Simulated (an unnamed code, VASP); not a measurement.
**One calculation of MgI2, two programs**

```
CELL_PARAMETERS angstrom
4.15721 0.00000 0.00000
-2.07861 3.60025 0.00000
0.00000 0.00000 6.87333
ATOMIC_POSITIONS crystal
Mg 0.00000 0.00000 0.00000
I 0.33333 0.66667 0.24262
I 0.66667 0.33333 0.75738
```

Alike in both runs: task single point; functional HSE06; k mesh 6 × 6 × 4; no spin polarisation.

|  | VASP | unnamed code |
| --- | --- | --- |
| version | VASP 6.6.1 | unnamed code |
| potentials or method | VASP PAW PBE potentials, release 64 (Mg, I) | plane waves, PAW |
| plane-wave cutoff (eV) | 520 | 420 |
| occupations | gaussian, width 0.01 eV | fixed |
| valence electrons in the cell | 16 | 44 |

|  | VASP | unnamed code | unnamed code less VASP |
| --- | --- | --- | --- |
| gap on the k mesh at the Fermi level (eV) | 4.45 | 4.48 | +0.026 |
| pressure (GPa) | 0.3 | 0.4 | +0.13 |
| traceless stress, the component that is largest in VASP (GPa) | 0.13 | 0.11 | -0.011 |
| rms of the force components (eV/Å) | 0.060 | 0.051 | -0.0091 |

Atom by atom the forces differ by 0.009 eV/Å (rms over components). VASP's potentials hold 16 valence electrons a cell and the unnamed code's 44, so a difference there can come from the potentials and not from the codes. The unnamed code's warnings: stress exchange threshold loose, stress scf threshold loose.

Neither program's run includes spin-orbit coupling.

Cost of the runs:

- unnamed code: 9.4 min of wall time on 2 threads (processor not recorded), started by `dft run input.yaml --threads 2 --pin off --max-ram 2211MiB --backend cpu --events-out ev --progress --plain --runs-dir out`.

Each time is that of a single run on a shared host, so it is rough. A time includes anything else that the run computed. The unnamed code was a development build.
